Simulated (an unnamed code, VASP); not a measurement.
Two plane-wave programs on SnSe

Contents of INCAR:

```
ALGO = Normal
EDIFF = 1E-6
ENCUT = 520
GGA = PE
ISIF = 2
ISMEAR = -1
LASPH = True
LCHARG = True
LELF = True
LREAL = False
LVHAR = True
LWAVE = False
NBANDS = 17
NELM = 60
PREC = Accurate
SIGMA = 0.02
```

File KPOINTS:

```
k-points
0
Gamma
  4 4 4
```

The input POSCAR:

```
SnSe
1.0
    0.0000000000      3.3639842963      3.3639842963
    3.3639842963      0.0000000000      3.3639842963
    3.3639842963      3.3639842963      0.0000000000
Sn Se
1 1
Direct
    0.0000000000      0.0000000000      0.0000000000
    0.2500000000      0.2500000000      0.2500000000
```

Input for the unnamed code:

```yaml
crystal:
  lattice:
    - [0.0, 3.3639842963, 3.3639842963]
    - [3.3639842963, 0.0, 3.3639842963]
    - [3.3639842963, 3.3639842963, 0.0]
  atoms:
    - { symbol: Sn, position: [0.0, 0.0, 0.0] }
    - { symbol: Se, position: [0.25, 0.25, 0.25] }
kpoints:
  mp_grid: { grid: [4, 4, 4] }
hamiltonian:
  xc: pbe
scf:
  occupations: { method: fermi_dirac, width: 0.02 }
  n_extra_bands: 4
output:
  forces: true
  stress: true
  eigenvalues: true
```

Alike in both runs: task single point; functional PBE; k mesh 4 × 4 × 4; occupations fermi-dirac, width 0.02 eV; no spin polarisation.

|  | VASP | unnamed code |
| --- | --- | --- |
| version | VASP 6.6.1 | unnamed code |
| potentials or method | VASP PAW PBE potentials, release 64 (Sn_d, Se) | plane waves, PAW |
| plane-wave cutoff (eV) | 520 | 420 |
| valence electrons in the cell | 20 | 30 |

|  | VASP | unnamed code | unnamed code less VASP |
| --- | --- | --- | --- |
| pressure (GPa) | 0.2 | 0.2 | +0.01 |

With one functional, cell and mesh, what is left measures potentials, basis and numerics. VASP's potentials hold 20 valence electrons a cell and the unnamed code's 30, so a difference there can come from the potentials and not from the codes.

The k mesh is coarse, so the values compare programs but aren't converged.

Time and hardware:

- unnamed code: 0.98 s of wall time on 4 threads of an Arm Neoverse N1, started by `dft run input.yaml --threads 4 --pin off --max-ram 3686MiB --backend cpu --events-out ev --progress --plain --runs-dir out`.

Each run was timed once on a shared host, so it is rough. A time includes anything else that the run computed. The unnamed code was a development build.
